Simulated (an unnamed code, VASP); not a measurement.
Si: VASP beside the unnamed code

Contents of INCAR:

```
SYSTEM = Si
PREC = Accurate
ENCUT = 500
EDIFF = 1E-6
ISMEAR = 0
SIGMA = 0.01
LREAL = .FALSE.
LASPH = .TRUE.
NELM = 120
ALGO = Normal
ISIF = 2
LWAVE = .FALSE.
LCHARG = .FALSE.
NBANDS = 16
GGA_COMPAT = .FALSE.
```

File KPOINTS:

```
Automatic mesh
0
G
  8 8 6
  0 0 0
```

POSCAR

```
Si
1.0
    3.8402969286      0.0000000000      0.0000000000
    0.0000000000      3.8402969286      0.0000000000
    0.0000000000      0.0000000000      5.4343572483
Si
4
Direct
    0.0000000000      0.0000000000      0.0000000000
    0.5000000000      0.0000000000      0.2500000000
    0.5000000000      0.5000000000      0.5000000000
    0.0000000000      0.5000000000      0.7500000000
```

Input for the unnamed code:

```yaml
crystal:
  lattice:
    - [3.8402969286, 0.0, 0.0]
    - [0.0, 3.8402969286, 0.0]
    - [0.0, 0.0, 5.4343572483]
  atoms:
    - { symbol: Si, position: [0.0, 0.0, 0.0] }
    - { symbol: Si, position: [0.5, 0.0, 0.25] }
    - { symbol: Si, position: [0.5, 0.5, 0.5] }
    - { symbol: Si, position: [0.0, 0.5, 0.75] }
scf:
  occupations: { method: fixed }
  n_extra_bands: 6
output:
  eigenvalues: true
kpoints:
  mp_grid: { grid: [8, 8, 6] }
hamiltonian:
  xc: lda
```

Alike in both runs: task single point; functional LDA; k mesh 8 × 8 × 6; no spin polarisation.

|  | VASP | unnamed code |
| --- | --- | --- |
| version | VASP 6.6.1 | unnamed code |
| potentials or method | VASP PAW LDA potentials, release 64 (Si) | scalar-relativistic, plane waves, PAW |
| plane-wave cutoff (eV) | 500 | 420 |
| occupations | gaussian, width 0.01 eV | fixed |
| valence electrons in the cell | 16 | 16 |

|  | VASP | unnamed code | unnamed code less VASP |
| --- | --- | --- | --- |
| gap on the k mesh at the Fermi level (eV) | 0.47 | 0.47 | +0.001 |
| least direct gap on the mesh (eV) | 0.61 | 0.61 | +0.002 |

LDA's correlation is that of Perdew and Zunger in VASP and of Perdew and Wang (1992) in the unnamed code.

Run times:

|  | VASP | unnamed code |
| --- | --- | --- |
| wall time | not given | 1.2 s |
| run on | 1 core | 4 threads |
| processor | Intel Xeon 8259CL | Intel Xeon Platinum 8488C (Sapphire Rapids) |
| launch command | `mpirun -np 1 vasp_std > vasp.out` | `dft run input.yaml --threads 4 --pin off --max-ram 11264MiB --backend cpu --events-out ev --progress --plain --runs-dir out` |

Each time is that of a single run on a shared host, so it is rough. A time includes anything else that the run computed. The unnamed code was a development build.
